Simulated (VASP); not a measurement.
# Te2W in VASP: single point with PBEsol

Aim: the single point of Te2W with PBEsol.

Everything below comes from runs of VASP 6.6.1. Logs are shortened: lines on timing, memory, paths and dates and some standing lists are left out, and cuts for length are marked.

## Step 1: The cell of the first run

The cell holds a slab with vacuum, 3 atoms: a = 3.510 Å, b = 3.510 Å, c = 24.720 Å, α = 90.00°, β = 90.00°, γ = 120.00°.

## Step 2: Single point, PBEsol, non-collinear spin, zero start, spin-orbit coupling

File INCAR:

```
SYSTEM = Te2W
PREC     = Accurate       ! precision mode
ENCUT    = 400            ! plane-wave cutoff, eV
EDIFF    = 1E-6           ! SCF threshold, eV
ISMEAR   = 0              ! smearing method
SIGMA    = 0.04           ! smearing width, eV
LREAL    = .FALSE.        ! projectors in reciprocal space
LASPH    = .TRUE.         ! aspherical terms in the spheres
NELM     = 200            ! most SCF steps
ALGO     = Normal         ! electronic algorithm
ISIF     = 2              ! what is computed and relaxed
LWAVE    = .FALSE.        ! write WAVECAR
LCHARG   = .FALSE.        ! write CHGCAR
MAGMOM   = 0 0 0 0 0 0 0 0 0 ! initial moments
LORBIT   = 11             ! projections on sites
LSORBIT  = .TRUE.         ! spin-orbit coupling
GGA_COMPAT= .FALSE.      
LORBMOM  = .TRUE.       
LMAXMIX  = 4              ! l up to which the mixer works
LDIPOL   = .TRUE.       
IDIPOL   = 3            
DIPOL    = 0.5 0.5 0.382
GGA      = PS             ! functional
NBANDS   = 39             ! bands
NELMDL   = -8
```

File KPOINTS:

```
Automatic mesh
0
G
  12 12 1
  0 0 0
```

File POSCAR:

```
Te2W
1.0
    3.5098664064      0.0000000000      0.0000000000
   -1.7549332032      3.0396334718      0.0000000000
    0.0000000000      0.0000000000     24.7200000000
Te W
2 1
Direct
    0.6666666667      0.3333333333      0.3092662037
    0.6666666667      0.3333333333      0.4548520006
    0.3333333333      0.6666666667      0.3820337355
```

Potentials or basis: VASP PAW PBE potentials, release 64 (Te, W_sv).

Command:

```bash
$ cat potpaw_PBE.64/Te/POTCAR potpaw_PBE.64/W_sv/POTCAR > POTCAR
$ mpirun -np 1 vasp_ncl > vasp.out
```

OUTCAR:

```text
SYSTEM = Te2W
   PREC = Accurate
   ENCUT = 400
   EDIFF = 1E-6
   ISMEAR = 0
   LREAL = .FALSE.
   LASPH = .TRUE.
   NELM = 200
   ISIF = 2
   LORBIT = 11
   LSORBIT = .TRUE.
   GGA = PS
   NELMDL = -8

 ion  position               nearest neighbor table
   1  0.667  0.333  0.309-   3 2.71   3 2.71   3 2.71   2 3.60
   2  0.667  0.333  0.455-   3 2.71   3 2.71   3 2.71   1 3.60
   3  0.333  0.667  0.382-   1 2.71   1 2.71   1 2.71   2 2.71   2 2.71   2 2.71

  LATTYP: Found a hexagonal cell.
 ALAT       =     3.5098664064
 C/A-ratio  =     7.0430031055

  Lattice vectors:

 A1 = (   3.5098664064,   0.0000000000,   0.0000000000)
 A2 = (  -1.7549332032,   3.0396334718,   0.0000000000)
 A3 = (   0.0000000000,   0.0000000000,  24.7200000000)

Analysis of symmetry for initial positions (statically):
=====================================================================
 Subroutine PRICEL returns:
 Original cell was already a primitive cell.

 Routine SETGRP: Setting up the symmetry group for a
 hexagonal supercell.

 Subroutine GETGRP returns: Found  6 space group operations
 (whereof  6 operations were pure point group operations)
 out of a pool of 24 trial point group operations.

The static configuration has the point symmetry C_3v.

Analysis of symmetry for dynamics (positions and initial velocities):
=====================================================================
 Subroutine PRICEL returns:
 Original cell was already a primitive cell.

 Routine SETGRP: Setting up the symmetry group for a
 hexagonal supercell.

 Subroutine GETGRP returns: Found  6 space group operations
 (whereof  6 operations were pure point group operations)
 out of a pool of 24 trial point group operations.

The dynamic configuration has the point symmetry C_3v.

Analysis of structural, dynamic, and magnetic symmetry:
=====================================================================
 Subroutine PRICEL returns:
 Original cell was already a primitive cell.

 Routine SETGRP: Setting up the symmetry group for a
 hexagonal supercell.

 Subroutine GETGRP returns: Found  6 space group operations
 (whereof  6 operations were pure point group operations)
 out of a pool of 24 trial point group operations.

The overall configuration has the point symmetry C_3v.

 Subroutine INISYM returns: Found  6 space group operations
 (whereof  6 operations are pure point group operations),
 and found     1 'primitive' translations

----------------------------------------------------------------------------------------

                                     Primitive cell

  volume of cell :     263.7304

  direct lattice vectors                    reciprocal lattice vectors
     3.509866406  0.000000000  0.000000000     0.284911129  0.164493517  0.000000000
    -1.754933203  3.039633472  0.000000000     0.000000000  0.328987034  0.000000000
     0.000000000  0.000000000 24.720000000     0.000000000  0.000000000  0.040453074

  length of vectors
     3.509866406  3.509866406 24.720000000     0.328987034  0.328987034  0.040453074

  position of ions in fractional coordinates (direct lattice)
     0.666666667  0.333333333  0.309266204
     0.666666667  0.333333333  0.454852001
     0.333333333  0.666666667  0.382033736

  ion indices of the primitive-cell ions
   primitive index   ion index
                 1           1
                 2           2
                 3           3

----------------------------------------------------------------------------------------

 KPOINTS: Automatic mesh

Automatic generation of k-mesh.
 Grid dimensions read from file:
 generate k-points for:   12   12    1

 Generating k-lattice:

[... 105 lines left out ...]

 dipolmoment           0.000000      0.000000     -0.000091 electrons x Angstroem

 Free energy of the ion-electron system (eV)
  ---------------------------------------------------
  ext. energy  EPLUGINS =         0.00000000
  ---------------------------------------------------
  free energy    TOTEN  =       -22.03090341 eV

  energy without entropy =      -22.03090341  energy(sigma->0) =      -22.03090341

 E-fermi :  -0.6611     XC(G=0):  -3.4507

 val. band max:       -0.9450566981   @ k =   0.3333   0.3333   0.0000
 cond. band min:      -0.1216784227   @ k =   0.3333   0.3333   0.0000
 fundamental gap:      0.8233782754
 Fermi energy:        -0.6610632336

 k-point     1 :       0.0000    0.0000    0.0000
  band No.  band energies     occupation
      1     -75.0352      1.00000
      2     -75.0352      1.00000
      3     -45.1366      1.00000
      4     -45.1366      1.00000
      5     -36.4836      1.00000
      6     -36.4836      1.00000
[... 973 lines left out ...]
     37       4.8475      0.00000
     38       4.8787      0.00000

 [... further k-points ...]

 [bands above 38 left out]

------------------------ aborting loop because EDIFF is reached ----------------------------------------

 vacuum level on the upper side and lower side of the slab       (xc-potential included)        -0.002        -0.001

  FORCE on cell =-STRESS in cart. coord.  units (eV):
  Direction    XX          YY          ZZ          XY          YZ          ZX
  --------------------------------------------------------------------------------------
  -------------------------------------------------------------------------------------
  Total       -0.0221766     -0.0221766      0.5357490      0.0000000      0.0000000      0.0000000
  in kB       -0.1347243     -0.1347243      3.2547055      0.0000000      0.0000000      0.0000000
  external PRESSURE =       0.9950856 kB  Pullay stress =       0.0000000 kB

 VOLUME and BASIS-vectors are now :
 -----------------------------------------------------------------------------
  energy-cutoff  :      400.00
  volume of cell :      263.73
      direct lattice vectors                 reciprocal lattice vectors
     3.509866406  0.000000000  0.000000000     0.284911129  0.164493517  0.000000000
    -1.754933203  3.039633472  0.000000000     0.000000000  0.328987034  0.000000000
     0.000000000  0.000000000 24.720000000     0.000000000  0.000000000  0.040453074

 POSITION                                       TOTAL-FORCE (eV/Angst)
 -----------------------------------------------------------------------------------
      1.75493      1.01321      7.64506         0.000000     -0.000000     -0.161798
      1.75493      1.01321     11.24394         0.000000      0.000000      0.146348
     -0.00000      2.02642      9.44387        -0.000000     -0.000000      0.015450
 -----------------------------------------------------------------------------------
    total drift:                                0.000000     -0.000000      0.000381

  FREE ENERGIE OF THE ION-ELECTRON SYSTEM (eV)
  ---------------------------------------------------
  free  energy   TOTEN  =       -22.0309034139 eV

  energy  without entropy=      -22.0309034139  energy(sigma->0) =      -22.03090341

 vacuum level on the upper side and lower side of the slab         3.565         3.567

 orbital moment (x)

 # of ion     p       d       tot
 ----------------------------------------
  1        -0.000  -0.000  -0.000
  2         0.000   0.000   0.000
  3         0.000  -0.000  -0.000
 ----------------------------------------
           -0.000  -0.000  -0.000

 orbital moment (y)

 # of ion     p       d       tot
 ----------------------------------------
  1         0.000  -0.000   0.000
  2        -0.000   0.000  -0.000
  3         0.000  -0.000  -0.000
 ----------------------------------------
           -0.000  -0.000  -0.000

 orbital moment (z)

 # of ion     p       d       tot
 ----------------------------------------
  1         0.000  -0.000  -0.000
  2         0.000   0.000   0.000
  3         0.000   0.000   0.000
 ----------------------------------------
            0.000  -0.000  -0.000

 Spin-Orbit-Coupling matrix elements

 Ion:    1  E_soc:     -0.1995657
 l=   1
     0.0000000    -0.0326669    -0.0341636
    -0.0326669     0.0000000    -0.0326669
    -0.0341636    -0.0326669     0.0000000
 l=   2
     0.0000000    -0.0000124     0.0000000    -0.0000124    -0.0001298
    -0.0000124     0.0000000    -0.0000783     0.0000506    -0.0000124
     0.0000000    -0.0000783     0.0000000    -0.0000783     0.0000000
    -0.0000124     0.0000506    -0.0000783     0.0000000    -0.0000124
    -0.0001298    -0.0000124     0.0000000    -0.0000124     0.0000000
 l=   3
     0.0000000     0.0000000     0.0000000     0.0000000     0.0000000     0.0000000     0.0000000
     0.0000000     0.0000000     0.0000000     0.0000000     0.0000000     0.0000000     0.0000000
     0.0000000     0.0000000     0.0000000     0.0000000     0.0000000     0.0000000     0.0000000
     0.0000000     0.0000000     0.0000000     0.0000000     0.0000000     0.0000000     0.0000000
[... 29 lines left out ...]
 l=   2
     0.0000000    -0.0060639     0.0000000    -0.0060639    -0.0305907
    -0.0060639     0.0000000    -0.0192640    -0.0057224    -0.0060639
     0.0000000    -0.0192640     0.0000000    -0.0192640     0.0000000
    -0.0060639    -0.0057224    -0.0192640     0.0000000    -0.0060639
    -0.0305907    -0.0060639     0.0000000    -0.0060639     0.0000000
 l=   3
     0.0000000     0.0000000     0.0000000     0.0000000     0.0000000     0.0000000     0.0000000
     0.0000000     0.0000000     0.0000000     0.0000000     0.0000000     0.0000000     0.0000000
     0.0000000     0.0000000     0.0000000     0.0000000     0.0000000     0.0000000     0.0000000
     0.0000000     0.0000000     0.0000000     0.0000000     0.0000000     0.0000000     0.0000000
     0.0000000     0.0000000     0.0000000     0.0000000     0.0000000     0.0000000     0.0000000
     0.0000000     0.0000000     0.0000000     0.0000000     0.0000000     0.0000000     0.0000000
     0.0000000     0.0000000     0.0000000     0.0000000     0.0000000     0.0000000     0.0000000

 total charge

# of ion       s       p       d       tot
------------------------------------------
    1        1.380   2.005   0.069   3.454
    2        1.380   2.004   0.069   3.454
    3        2.305   6.236   3.444  11.984
--------------------------------------------------
tot          5.065  10.244   3.582  18.892

 magnetization (x)

# of ion       s       p       d       tot
------------------------------------------
    1        0.000   0.000   0.000   0.000
    2       -0.000   0.000   0.000  -0.000
    3        0.000  -0.000   0.000  -0.000
--------------------------------------------------
tot          0.000   0.000   0.000   0.000

 magnetization (y)

# of ion       s       p       d       tot
------------------------------------------
    1        0.000   0.000   0.000   0.000
    2        0.000   0.000   0.000   0.000
    3        0.000   0.000   0.000   0.000
--------------------------------------------------
tot          0.000   0.000   0.000   0.000

 magnetization (z)

# of ion       s       p       d       tot
------------------------------------------
    1        0.000  -0.000  -0.000  -0.000
    2        0.000   0.000  -0.000  -0.000
    3        0.000  -0.000   0.000   0.000
--------------------------------------------------
tot          0.000  -0.000  -0.000  -0.000
```

Wall time 7.9 min (1 thread of AMD EPYC 9R45 (Zen 5), shared host); peak memory 0.78 GiB.

Results:

| Property | Result |
| --- | --- |
| Free energy | -22.0309 eV |
| Largest force | 0.162 eV/Å |
| Net moment | 0.00 μB per cell |
| Valence electrons inside the program's atomic spheres | Te 3.45; W 11.98 |

Forces on the atoms (eV/Å):
```
Te   0.000  0.000 -0.162
Te   0.000  0.000  0.146
W    0.000  0.000  0.015
```

Moments on the atoms (μB; x, y, z):
```
Te  0.00 0.00 0.00
Te  0.00 0.00 0.00
W   0.00 0.00 0.00
```

Caveat: the PAW data sets were made with another functional, which shifts forces and pressure a little.
